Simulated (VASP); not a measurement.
# SiBr (P6/mmm) in VASP: further runs, part 2 of 2

VASP 6.6.1. The steps go on from the part before.

### 4 Relaxation of cell and atoms, PBE

File INCAR:

```
SYSTEM = SiBr
  PREC = Accurate
  ENCUT = 600
  EDIFF = 1E-6
  ISMEAR = 0
  SIGMA = 0.1
  LREAL = .False.
  LASPH = .True.
  NELM = 80
  ALGO = Normal
  ISIF = 3
  LWAVE = .False.
  LCHARG = .False.
  GGA = PE
  IBRION = 2
  NSW = 90
  EDIFFG = -0.04
```

File KPOINTS:

```
regular mesh
0
Gamma
  6 6 4
  0 0 0
```

File POSCAR:

```
SiBr
1.0
    4.5611309800      0.0000000000      0.0000000000
   -2.2805654900      3.9500553000      0.0000000000
    0.0000000000      0.0000000000      5.5811817000
Si Br
2 2
Direct
    0.3333333300      0.6666666700      0.0000000000
    0.6666666700      0.3333333300      0.0000000000
    0.3333333300      0.6666666700      0.5000000000
    0.6666666700      0.3333333300      0.5000000000
```

Potentials or basis: VASP PAW PBE potentials, release 64 (Si, Br).

Run with:

```bash
$ cat potpaw_PBE.64/Si/POTCAR potpaw_PBE.64/Br/POTCAR > POTCAR
$ mpirun -np 1 vasp_std > vasp.out
```

OUTCAR:

```text
SYSTEM = SiBr
   PREC = Accurate
   ENCUT = 600
   EDIFF = 1E-6
   ISMEAR = 0
   LREAL = .False.
   LASPH = .True.
   NELM = 80
   ISIF = 3
   GGA = PE
   IBRION = 2
   NSW = 90
   EDIFFG = -0.04

 ion  position               nearest neighbor table
   1  0.333  0.667  0.000-   2 2.63   2 2.63   2 2.63   3 2.79   3 2.79
   2  0.667  0.333  0.000-   1 2.63   1 2.63   1 2.63   4 2.79   4 2.79
   3  0.333  0.667  0.500-   4 2.63   4 2.63   4 2.63   1 2.79   1 2.79
   4  0.667  0.333  0.500-   3 2.63   3 2.63   3 2.63   2 2.79   2 2.79

  LATTYP: Found a hexagonal cell.
 ALAT       =     4.5611309800
 C/A-ratio  =     1.2236398657

  Lattice vectors:

 A1 = (   4.5611309800,   0.0000000000,   0.0000000000)
 A2 = (  -2.2805654900,   3.9500553000,   0.0000000000)
 A3 = (   0.0000000000,   0.0000000000,   5.5811817000)

Analysis of symmetry for initial positions (statically):
[... 289 lines left out ...]

 number of electron      22.0000004 magnetization

------------------------ aborting loop because EDIFF is reached ----------------------------------------
[... 71 lines left out ...]
--------------------------------------- Ionic step       13  -------------------------------------------

 number of electron      22.0000004 magnetization

 Free energy of the ion-electron system (eV)
  ---------------------------------------------------
  ext. energy  EPLUGINS =         0.00000000
  ---------------------------------------------------
  free energy    TOTEN  =       -12.12297353 eV

  energy without entropy =      -12.11515256  energy(sigma->0) =      -12.11906304

 E-fermi :   1.8131     XC(G=0):  -7.8691

 val. band max:        1.7983759225   @ k =   0.1667   0.0000   0.2500
 cond. band min:       1.9672871030   @ k =   0.1667   0.0000   0.0000
 fundamental gap:      0.1689111806
 Fermi energy:         1.8131016432

 k-point     1 :       0.0000    0.0000    0.0000
  band No.  band energies     occupation
      1     -14.0347      2.00000
      2     -12.6718      2.00000
      3      -5.1610      2.00000
      4      -4.3449      2.00000
      5      -2.9258      2.00000
      6      -2.4841      2.00000
      7      -2.4841      2.00000
      8      -1.7507      2.00000
      9       0.1806      2.00000
     10       0.1806      2.00000
     11       2.0906      0.00009
     12       2.0906      0.00009
     13       4.9541      0.00000
     14       4.9541      0.00000
[... 390 lines left out ...]
  FREE ENERGIE OF THE ION-ELECTRON SYSTEM (eV)
  ---------------------------------------------------
  free  energy   TOTEN  =       -12.1229735265 eV

  energy  without entropy=      -12.1151525559  energy(sigma->0) =      -12.11906304

 reached required accuracy - stopping structural energy minimisation
```

CONTCAR:

```text
SiBr
   1.00000000000000
     5.3313700667838626    0.0000000000000000    0.0000000000000000
    -2.6656850333919313    4.6171019167947112   -0.0000000000000000
     0.0000000000000000   -0.0000000000000000    4.9615545615273797
  Si              Br
     2     2
Direct
     0.3333333300000021    0.6666666699999979    0.0000000000000000
     0.6666666699999979    0.3333333300000021    0.0000000000000000
     0.3333333300000021    0.6666666699999979    0.5000000000000000
     0.6666666699999979    0.3333333300000021    0.5000000000000000

  0.00000000E+00  0.00000000E+00  0.00000000E+00
  0.00000000E+00  0.00000000E+00  0.00000000E+00
  0.00000000E+00  0.00000000E+00  0.00000000E+00
  0.00000000E+00  0.00000000E+00  0.00000000E+00
```

It took 2.1 min on 1 thread of Intel Xeon 6975P-C (Granite Rapids), shared host; peak memory 0.26 GiB.

Results:

| Quantity | Value |
| --- | --- |
| Free energy | -12.1230 eV |
| Relaxed volume | 30.53 Å³/atom |
| Relaxed cell | a = 5.331 Å, b = 5.331 Å, c = 4.962 Å, α = 90.00°, β = 90.00°, γ = 120.00° |
| Space group after relaxing (to 0.1 Å) | P6/mmm (No. 191) |
| Energy gained by relaxing | 196.8 meV/atom |
| Ionic steps | 13 |
| Pressure after relaxing | 0.0 GPa |
| Band gap on the k mesh | zero (bands 11 and 12 overlap by 0.72 eV) |

Step by step:
| step | energy change (eV) | largest force (eV/Å) | pressure (GPa) | volume (Å³) |
| --- | --- | --- | --- | --- |
| 1 | 0.0000 | 0.0000 | 4.02 | 100.55 |
| 2 | -0.4178 | 0.0000 | 0.29 | 109.68 |
| 3 | -0.5327 | 0.0000 | -0.40 | 113.78 |
| 4 | -0.7315 | 0.0000 | -1.11 | 121.83 |
| 5 | -0.3718 | 0.0000 | 1.43 | 137.08 |
| 6 | -0.7673 | 0.0000 | -0.95 | 124.41 |
| 7 | -0.6709 | 0.0000 | 0.05 | 131.82 |
| 8 | -0.7780 | 0.0000 | -0.82 | 125.96 |
| 9 | -0.7782 | 0.0000 | -0.76 | 126.45 |
| 10 | -0.7738 | 0.0000 | 0.41 | 123.43 |
| 11 | -0.7823 | 0.0000 | -0.32 | 125.20 |
| 12 | -0.7865 | 0.0000 | -0.14 | 123.53 |
| 13 | -0.7873 | 0.0000 | 0.02 | 122.13 |

Final structure:
```
CELL_PARAMETERS angstrom
5.33137 0.00000 0.00000
-2.66569 4.61710 0.00000
0.00000 0.00000 4.96155
ATOMIC_POSITIONS crystal
Si 0.33333 0.66667 0.00000
Si 0.66667 0.33333 0.00000
Br 0.33333 0.66667 0.50000
Br 0.66667 0.33333 0.50000
```

Caveat: the volume moved by over 15 % at a fixed basis, so the end points are rough.

### 5 The runs side by side

| task | cell | cutoff (eV) | gap on the mesh (eV) | pressure (GPa) |
| --- | --- | --- | --- | --- |
| single point | a = 4.561, b = 4.561, c = 5.581 Å, angles 90.0, 90.0, 120.0°, 4 atoms | 520 | none | 4.0 |
| single point | a = 5.299, b = 5.299, c = 4.967 Å, angles 90.0, 90.0, 120.0°, 4 atoms | 520 | none | 0.1 |
| relaxation of cell and atoms | relaxed from a = 4.561, b = 4.561, c = 5.581 Å, angles 90.0, 90.0, 120.0°, 4 atoms | 600 | none | 0.0 |

Alike in all rows: level PBE; potentials or basis VASP PAW PBE potentials, release 64 (Si, Br); no spin polarisation; k mesh 6 × 6 × 4; smearing gaussian 0.1 eV.

Caveats: the stress differs along the axes, from -5 to 8 GPa (at least some runs); the volume moved by over 15 % at a fixed basis, so the end points are rough (at least some runs).

Absolute energies hang on the potentials; compare differences alone.

The gap in the log of VASP goes by the Fermi energy; the results here count the filled bands.